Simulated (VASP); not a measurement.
Runs of VASP 6.6.1 on BN. Symmetry: Fm-3m, No. 225, cubic system. Conventional cell: a = 3.492 Å, b = 3.492 Å, c = 3.492 Å, α = 90.00°, β = 90.00°, γ = 90.00°. B (site symmetry m-3m) has 6 N at 1.75 Å within 2.3 Å. N (site symmetry m-3m) has 6 B at 1.75 Å within 2.3 Å. 

```csv
k mesh,gap on the mesh (eV),pressure (GPa)
16 × 16 × 16,(a),3.6
20 × 20 × 20,1.22,3.6
12 × 12 × 12,1.20,3.6
24 × 24 × 24,1.20,3.6
```

Alike in all rows: task single point; level PBE; potentials or basis VASP PAW PBE potentials, release 64 (B, N); no spin polarisation; cell as given; cutoff (eV) 600; smearing gaussian 0.01 eV.

Estimate the missing entries.

(a) 1.25.

A k mesh can miss the band edges.

Run times: 4 timed runs behind this (PBE single point; inputs of 2 atoms) took 6.5 to 23 s of wall time each, on one MPI rank of Intel Xeon Platinum 8559C (Emerald Rapids). The hosts were shared with other jobs, which can slow a run.
